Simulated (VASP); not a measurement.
# MgSnO2 in VASP: further runs

Runs on MgSnO2. Level: PBE. Tasks: single point.

All numbers are computed with VASP 6.6.1; they aren't measurements. Logs are shortened: lines on timing, memory, paths and dates and some standing lists are left out, and cuts for length are marked.

## Step 1: The cell of the first run

The typed cell holds 8 atoms: a = 3.177 Å, b = 3.177 Å, c = 12.902 Å, α = 104.06°, β = 75.95°, γ = 120.24°.

## Step 2: Single point, PBE

Contents of INCAR:

```
SYSTEM = MgSnO2
PREC = Accurate ; ENCUT = 600
EDIFF = 1E-6 ; ISMEAR = 0
SIGMA = 0.1 ; LREAL = .FALSE.
LASPH = .TRUE. ; NELM = 120
ALGO = Normal ; ISIF = 2
LWAVE = .FALSE. ; LCHARG = .FALSE.
GGA = PE ; NBANDS = 46
GGA_COMPAT = .FALSE.
```

Contents of KPOINTS:

```
regular mesh
0
G
  6 6 1
  0 0 0
```

Contents of POSCAR:

```
MgSnO2
1.0
    3.1504536219      0.0131480527      0.4059794272
   -1.5716936790      2.7301350437     -0.4098598713
    1.5139593869     -0.8573131924     12.7843792260
Mg Sn O
2 2 4
Direct
    0.0000392184      0.0000423417      0.9999983512
    0.0000072730      0.0000877453      0.5000041636
    0.5005437604      0.5003568677      0.2500021997
    1.4993045226      1.4992682024      0.7499983124
    0.3893232956      0.6108491117      0.4140138252
    0.3894380722      0.6108750525      0.9140127827
    0.6106558729      0.3892272207      0.0859857464
    0.6106879847      0.3892934582      0.5859846188
```

Potentials or basis: VASP PAW PBE potentials, release 64 (Mg_sv, Sn_d, O).

Started as:

```console
$ cat potpaw_PBE.64/Mg_sv/POTCAR potpaw_PBE.64/Sn_d/POTCAR potpaw_PBE.64/O/POTCAR > POTCAR
$ mpirun -np 1 vasp_std > vasp.out
```

OUTCAR:

```text
SYSTEM = MgSnO2
   PREC = Accurate
   ENCUT = 600
   EDIFF = 1E-6
   ISMEAR = 0
   LREAL = .FALSE.
   LASPH = .TRUE.
   NELM = 120
   ISIF = 2
   GGA = PE

 ion  position               nearest neighbor table
   1  0.000  0.000  1.000-   6 2.12   7 2.12   7 2.12   6 2.12   6 2.12   7 2.12
   2  0.000  0.000  0.500-   8 2.12   5 2.12   5 2.12   8 2.12   8 2.12   5 2.12
   3  0.501  0.500  0.250-   5 2.03   7 2.03
   4  0.499  0.499  0.750-   8 2.03   6 2.03
   5  0.389  0.611  0.414-   3 2.03   2 2.12   2 2.12   2 2.12
   6  0.389  0.611  0.914-   4 2.03   1 2.12   1 2.12   1 2.12
   7  0.611  0.389  0.086-   3 2.03   1 2.12   1 2.12   1 2.12
   8  0.611  0.389  0.586-   4 2.03   2 2.12   2 2.12   2 2.12

  LATTYP: Found a triclinic cell.
 ALAT       =     3.1651382532
 B/A-ratio  =     1.0035994964
 C/A-ratio  =     3.9544601633
 COS(alpha) =     0.0035657134
 COS(beta)  =     0.1267054801
 COS(gamma) =     0.4981324439

  Lattice vectors:

 A1 = (   1.5787599429,   2.7432830964,  -0.0038804441)
 A2 = (   3.1504536219,   0.0131480527,   0.4059794272)
 A3 = (   1.6364942350,   0.8704612451, -12.3783997988)

Analysis of symmetry for initial positions (statically):
=====================================================================
 Subroutine PRICEL returns:
 Original cell was already a primitive cell.

 Routine SETGRP: Setting up the symmetry group for a
 triclinic supercell.

 Subroutine GETGRP returns: Found  1 space group operations
 (whereof  1 operations were pure point group operations)
 out of a pool of  2 trial point group operations.

The static configuration has the point symmetry C_1 .

Analysis of symmetry for dynamics (positions and initial velocities):
=====================================================================
 Subroutine PRICEL returns:
 Original cell was already a primitive cell.

 Routine SETGRP: Setting up the symmetry group for a
 triclinic supercell.

 Subroutine GETGRP returns: Found  1 space group operations
 (whereof  1 operations were pure point group operations)
 out of a pool of  2 trial point group operations.

The dynamic configuration has the point symmetry C_1 .

 Subroutine INISYM returns: Found  1 space group operations
 (whereof  1 operations are pure point group operations),
 and found     1 'primitive' translations

----------------------------------------------------------------------------------------

                                     Primitive cell

  volume of cell :     107.9786

  direct lattice vectors                    reciprocal lattice vectors
     3.150453622  0.013148053  0.405979427     0.319986714  0.180337814 -0.025800307
    -1.571693679  2.730135044 -0.409859871    -0.004780034  0.367313278  0.025197883
     1.513959387 -0.857313192 12.784379226    -0.010314710  0.006049064  0.079847600

  length of vectors
     3.176531157  3.176766200 12.902225046     0.368210375  0.368207586  0.080737994

  position of ions in fractional coordinates (direct lattice)
     0.000039218  0.000042342  0.999998351
     0.000007273  0.000087745  0.500004164
     0.500543760  0.500356868  0.250002200
     0.499304523  0.499268202  0.749998312
     0.389323296  0.610849112  0.414013825
     0.389438072  0.610875052  0.914012783
     0.610655873  0.389227221  0.085985746
     0.610687985  0.389293458  0.585984619

  ion indices of the primitive-cell ions
   primitive index   ion index
                 1           1
                 2           2
                 3           3
                 4           4
                 5           5
                 6           6
                 7           7
                 8           8

----------------------------------------------------------------------------------------

 KPOINTS: regular mesh

Automatic generation of k-mesh.
 Grid dimensions read from file:
 generate k-points for:    6    6    1

 Generating k-lattice:

  Cartesian coordinates                     Fractional coordinates (reciprocal lattice)
     0.053331119  0.030056302 -0.004300051     0.166666667 -0.000000000 -0.000000000
    -0.000796672  0.061218880  0.004199647    -0.000000000  0.166666667  0.000000000
    -0.010314710  0.006049064  0.079847600    -0.000000000  0.000000000  1.000000000

  Length of vectors
     0.061368396  0.061367931  0.080737994

  Shift w.r.t. Gamma in fractional coordinates (k-lattice)
     0.000000000  0.000000000  0.000000000

 Subroutine IBZKPT returns following result:
 ===========================================

 Found     20 irreducible k-points:

 Following reciprocal coordinates:
            Coordinates               Weight
  0.000000  0.000000  0.000000      1.000000
  0.166667 -0.000000 -0.000000      2.000000
  0.333333 -0.000000  0.000000      2.000000
  0.500000 -0.000000 -0.000000      1.000000
 -0.000000  0.166667  0.000000      2.000000
  0.166667  0.166667 -0.000000      2.000000
[... 12 lines left out ...]
  0.333333  0.500000  0.000000      2.000000
  0.500000  0.500000 -0.000000      1.000000
   k-points           NKPTS =     20   k-points in BZ     NKDIM =     20   number of bands    NBANDS=     46
   number of dos      NEDOS =    301   number of ions     NIONS =      8
   total plane-waves  NPLWV =  84672
   dimension x,y,z NGX =    28 NGY =   28 NGZ =  108
   dimension x,y,z NGXF=    56 NGYF=   56 NGZF=  216
   ions per type =               2   2   4
   NGX,Y,Z   is equivalent  to a cutoff of  14.65, 14.65, 13.92 a.u.
   NGXF,Y,Z  is equivalent  to a cutoff of  29.31, 29.31, 27.83 a.u.
 SYSTEM =  MgSnO2
   PREC   = accura    normal or accurate (medium, high low for compatibility)
   ISTART =      0    job   : 0-new  1-cont  2-samecut
   ICHARG =      2    charge: 1-file 2-atom 10-const
   ISPIN  =      1    spin polarized calculation?
   LNONCOLLINEAR =      F non collinear calculations
   LSORBIT =      F    spin-orbit coupling
   LASPH  =      T    aspherical Exc in radial PAW
   ENCUT  =  600.0 eV  44.10 Ry    6.64 a.u.   6.34  6.34 25.77*2*pi/ulx,y,z
   NELM   =    120;   NELMIN=  2; NELMDL= -5     # of ELM steps
   EDIFF  = 0.1E-05   stopping-criterion for ELM
   LREAL  =      F    real-space projection
   EDIFFG = 0.1E-04   stopping-criterion for IOM
   NSW    =      0    number of steps for IOM
   IBRION =     -1    ionic relax: 0-MD 1-quasi-New 2-CG
   NFREE  =      0    steps in history (QN), initial steepest desc. (CG)
   ISIF   =      2    stress and relaxation
   ISYM   =      2    0-nonsym 1-usesym 2-fastsym
   POTIM  = 0.5000    time-step for ionic-motion
   TEBEG  =    0.0;   TEEND  =   0.0 temperature during run
   PSTRESS=    0.0 pullay stress
   NELECT =      72.0000    total number of electrons
   NUPDOWN=      -1.0000    fix difference up-down
   EMIN   =  10.00;   EMAX   =-10.00  energy-range for DOS
   EFERMI =   0.00;   METHOD = LEGACY
   ISMEAR =     0;   SIGMA  =   0.10  broadening in eV -4-tet -1-fermi 0-gaus
   EFERMI_NEDOS =   21; number of points for ismear=-14 and -15
   IALGO  =     38    algorithm
   IMIX   =      4    mixing-type and parameters
     AMIX     =   0.40;   BMIX     =  1.00
     AMIX_MAG =   1.60;   BMIX_MAG =  1.00
  volume/ion in A,a.u.               =      13.50        91.08
  Fermi-wavevector in a.u.,A,eV,Ry     =   1.430232  2.702747 27.831582  2.045564
  Thomas-Fermi vector in A             =   2.550100
   LORBIT       =      0    0 simple, 1 ext, 2 COOP (PROOUT), +10 PAW based schemes
   GGA     = PE    functional components
   LHFCALC =     F    Hartree Fock is set to
   AEXX    =    0.0000 exact exchange contribution
   IVDW    =     0    specifies the selected vdW correction
   LEPSILON=     F    determine dielectric tensor
   LRPA    =     F    only Hartree local field effects (RPA)
 non-spin polarized calculation
 Gauss-broadening in eV      SIGMA  =   0.10
  energy-cutoff  :      600.00
  volume of cell :      107.98
 maximum number of plane-waves:      3618
 NGX is ok and might be reduce to    28
   NGX = 13   NGY = 13   NGZ = 51

 number of electron      71.9999998 magnetization

 Free energy of the ion-electron system (eV)
  ---------------------------------------------------
  ext. energy  EPLUGINS =         0.00000000
  ---------------------------------------------------
  free energy    TOTEN  =       -44.32651249 eV

  energy without entropy =      -44.32380956  energy(sigma->0) =      -44.32516103

 E-fermi :   5.2681     XC(G=0): -10.7046

 val. band max:        5.1671819858   @ k =   0.3333   0.3333  -0.0000
 cond. band min:       5.3713503856   @ k =   0.3333   0.3333  -0.0000
 fundamental gap:      0.2041683998
 Fermi energy:         5.2680913101

 k-point     1 :       0.0000    0.0000    0.0000
  band No.  band energies     occupation
      1     -67.8662      2.00000
      2     -67.8660      2.00000
      3     -34.6525      2.00000
      4     -34.6524      2.00000
      5     -34.6115      2.00000
      6     -34.6114      2.00000
[... 38 lines left out ...]
     45      15.2557      0.00000
     46      15.3835      0.00000

 k-point     2 :       0.1667   -0.0000   -0.0000
  band No.  band energies     occupation
      1     -67.8655      2.00000
      2     -67.8655      2.00000
      3     -34.6509      2.00000
      4     -34.6508      2.00000
      5     -34.6200      2.00000
      6     -34.6200      2.00000
[... 38 lines left out ...]
     45      15.4359      0.00000
     46      15.8367      0.00000

 k-point     3 :       0.3333   -0.0000    0.0000
  band No.  band energies     occupation
      1     -67.8644      2.00000
      2     -67.8643      2.00000
      3     -34.6478      2.00000
      4     -34.6477      2.00000
      5     -34.6371      2.00000
      6     -34.6371      2.00000
[... 822 lines left out ...]
     45      15.5527      0.00000
     46      15.9080      0.00000

 k-point    20 :       0.5000    0.5000   -0.0000
  band No.  band energies     occupation
      1     -67.8638      2.00000
      2     -67.8637      2.00000
      3     -34.6463      2.00000
      4     -34.6463      2.00000
      5     -34.6451      2.00000
      6     -34.6450      2.00000
[... 38 lines left out ...]
     45      13.8857      0.00000
     46      14.5914      0.00000

------------------------ aborting loop because EDIFF is reached ----------------------------------------

  FORCE on cell =-STRESS in cart. coord.  units (eV):
  Direction    XX          YY          ZZ          XY          YZ          ZX
  --------------------------------------------------------------------------------------
  -------------------------------------------------------------------------------------
  Total       -0.1004103     -0.0958085      0.3639079      0.0093637      0.0183023     -0.0027589
  in kB       -1.4898800     -1.4215994      5.3996362      0.1389381      0.2715675     -0.0409366
  external PRESSURE =       0.8293856 kB  Pullay stress =       0.0000000 kB

 VOLUME and BASIS-vectors are now :
 -----------------------------------------------------------------------------
  energy-cutoff  :      600.00
  volume of cell :      107.98
      direct lattice vectors                 reciprocal lattice vectors
     3.150453622  0.013148053  0.405979427     0.319986714  0.180337814 -0.025800307
    -1.571693679  2.730135044 -0.409859871    -0.004780034  0.367313278  0.025197883
     1.513959387 -0.857313192 12.784379226    -0.010314710  0.006049064  0.079847600

 POSITION                                       TOTAL-FORCE (eV/Angst)
 -----------------------------------------------------------------------------------
      1.51401     -0.85720     12.78436         0.000047      0.000103      0.000207
      0.75687     -0.42842      6.39221         0.000100     -0.000324     -0.000506
      1.16903      1.15829      3.19426        -0.000049     -0.000121     -0.000599
      1.92381      0.72665      9.58634         0.000073      0.000278      0.000408
      0.89328      1.31788      5.20060        -0.004573      0.000720      0.033229
      1.65058      0.88930     11.59282        -0.005221      0.000364      0.033226
      1.44228      0.99696      1.18766         0.004919     -0.000444     -0.032826
      2.19925      0.56848      7.57982         0.004703     -0.000577     -0.033139
 -----------------------------------------------------------------------------------
    total drift:                                0.000019     -0.000005     -0.000021

  FREE ENERGIE OF THE ION-ELECTRON SYSTEM (eV)
  ---------------------------------------------------
  free  energy   TOTEN  =       -44.3265124949 eV

  energy  without entropy=      -44.3238095574  energy(sigma->0) =      -44.32516103
```

It took 2.8 min on 1 thread of AMD EPYC 7R43 (Zen 3), shared host; peak memory 0.29 GiB.

Results:

```
Free energy            : -44.3265 eV
Pressure               : 0.1 GPa
Largest force          : 0.034 eV/Å
Band gap on the k mesh : 0.20 eV
```

Forces on the atoms (eV/Å):
```
Mg   0.000  0.000  0.000
Mg   0.000  0.000 -0.001
Sn   0.000  0.000 -0.001
Sn   0.000  0.000  0.000
O   -0.005  0.001  0.033
O   -0.005  0.000  0.033
O    0.005  0.000 -0.033
O    0.005 -0.001 -0.033
```

Stress tensor (GPa, compression positive):
```
-0.15  0.01  0.00
 0.01 -0.14  0.03
 0.00  0.03  0.54
```

Caveat: the k points lie up to 0.51 Å⁻¹ apart; the cutoff is under 1.25 times the usual one of these potentials, so pressure, stress and relaxed cells hold a basis-set (Pulay) error; spin-orbit coupling is left out, which moves the levels of the heavy elements; an odd mesh through Γ misses points on the zone boundary, where band edges can lie.

[end of part 1 of 2]
